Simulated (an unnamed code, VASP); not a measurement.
**One calculation of AgBr, two programs**

The input INCAR:

```
SYSTEM = AgBr
ALGO = Normal
EDIFF = 1E-8
ENCUT = 400
GGA = PE
GGA_COMPAT = .False.
ISIF = 2
ISMEAR = -1
LASPH = .True.
LCHARG = .False.
LEFG = .True.
LREAL = .False.
LWAVE = .False.
NBANDS = 16
NELM = 120
PREC = Accurate
SIGMA = 0.02
```

The input KPOINTS:

```
k-points
0
Gamma
  7 7 7
  0 0 0
```

File POSCAR:

```
AgBr
1.0
    0.0000000000      2.8371244466      2.8371244466
    2.8371244466      0.0000000000      2.8371244466
    2.8371244466      2.8371244466      0.0000000000
Ag Br
1 1
Direct
    0.5000000000      0.5000000000      0.5000000000
    0.0000000000      0.0000000000      0.0000000000
```

Input for the unnamed code:

```yaml
crystal:
  lattice:
    - [0.0, 2.8371244466, 2.8371244466]
    - [2.8371244466, 0.0, 2.8371244466]
    - [2.8371244466, 2.8371244466, 0.0]
  atoms:
    - { symbol: Ag, position: [0.5, 0.5, 0.5] }
    - { symbol: Br, position: [0.0, 0.0, 0.0] }
kpoints:
  mp_grid: { grid: [7, 7, 7] }
scf:
  occupations: { method: fermi_dirac, width: 0.02 }
hamiltonian:
  xc: pbe
  pseudopotentials: { kind: all_electron, datasets: crystal }
output:
  forces: true
  stress: true
  eigenvalues: true
  efg: { contact_densities: true }
```

Change from the starting cell: volume scaled by 0.95, crystal datasets.

Alike in both runs: task electric field gradients; functional PBE; k mesh 7 × 7 × 7; occupations fermi-dirac, width 0.02 eV; no spin polarisation.

```csv
,VASP,unnamed code
version,VASP 6.6.1,unnamed code
potentials or method,"VASP PAW PBE potentials, release 64 (Ag, Br), cutoff 400 eV","all-electron PAW with datasets made for the crystal, scalar-relativistic"
```

```csv
,VASP,unnamed code,unnamed code less VASP
gap on the k mesh at the Fermi level (eV),0.75,0.75,+0.003
pressure (GPa),4.0,4.3,+0.25
```

The unnamed code ran all-electron here, and VASP with PAW potentials.

Run times:

|  | unnamed code | VASP |
| --- | --- | --- |
| wall time | 4.7 s | not given |
| run on | 1 thread | 1 core |
| processor | Arm Neoverse V1 | Intel Xeon 6975P-C (Granite Rapids) |
| launch command | `dft run input.yaml --threads 1 --pin off --max-ram 2048MiB --backend cpu --events-out ev --progress --plain --runs-dir out` | `mpirun -np 1 vasp_std > vasp.out` |

Each time is that of a single run on a host shared with other jobs, which can slow it. A time includes anything else that the run computed. The unnamed code was a development build. These times show the scale of the cost.
